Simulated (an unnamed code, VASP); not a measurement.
## Two plane-wave programs on GaP

INCAR

```
PREC = Accurate
ENCUT = 600
EDIFF = 1E-6
ISMEAR = -1
SIGMA = 0.08
LREAL = F
LASPH = T
NELM = 100
ALGO = Normal
ISIF = 3
LWAVE = F
LCHARG = F
IBRION = 2
NSW = 100
EDIFFG = -0.002
```

The input KPOINTS:

```
Automatic mesh
0
Gamma
  16 16 16
```

Contents of POSCAR:

```
GaP
1.0
    0.0000000000      2.7252500000      2.7252500000
    2.7252500000      0.0000000000      2.7252500000
    2.7252500000      2.7252500000      0.0000000000
Ga P
1 1
Direct
    0.0000000000      0.0000000000      0.0000000000
    0.7500000000      0.7500000000      0.7500000000
```

Input for the unnamed code:

```yaml
crystal:
  lattice:
    - [0.0, 2.72525, 2.72525]
    - [2.72525, 0.0, 2.72525]
    - [2.72525, 2.72525, 0.0]
  atoms:
    - { symbol: Ga, position: [0.0, 0.0, 0.0] }
    - { symbol: P, position: [0.75, 0.75, 0.75] }
kpoints:
  mp_grid: { grid: [16, 16, 16] }
scf:
  occupations: { method: fermi_dirac, width: 0.08 }
hamiltonian:
  xc: lda
  pseudopotentials: { kind: paw }
relax:
  f_tol: 0.002
  max_steps: 80
  cell: {}
output:
  forces: true
  stress: true
```

Alike in both runs: task relaxation of cell and atoms; functional LDA; k mesh 16 × 16 × 16; occupations fermi-dirac, width 0.08 eV; no spin polarisation.

|  | VASP | unnamed code |
| --- | --- | --- |
| version | VASP 6.6.1 | unnamed code |
| potentials or method | VASP PAW LDA potentials, release 64 (Ga_d, P) | PAW with the unnamed code's default frozen-core files, scalar-relativistic |
| plane-wave cutoff (eV) | 600 | 420 |
| valence electrons in the cell | 18 | 18 |

The unnamed code gave:

| Item | Value |
| --- | --- |
| relaxed volume (Å³/atom) | 19.59 |
| relaxed length of the cell vector where the two differ most in proportion (Å) | 3.812 |

Question: Which values does VASP return?

Answer: Relaxed volume (Å³/atom): 19.61; relaxed length of the cell vector where the two differ most in proportion (Å): 3.814.

LDA's correlation is that of Perdew and Zunger in VASP and of Perdew and Wang (1992) in the unnamed code.

How long it took:

- unnamed code: 45 s of wall time on 1 thread of an Intel Xeon Platinum 8488C (Sapphire Rapids), started by `dft run input.yaml --threads 1 --pin off --max-ram 3072MiB --backend cpu --events-out ev --progress --plain --runs-dir out`.

Each time is that of a single run on a shared host, so it is rough. The unnamed code's time covers its whole relaxation, of 5 steps. The unnamed code was a development build. These times show the scale of the cost.
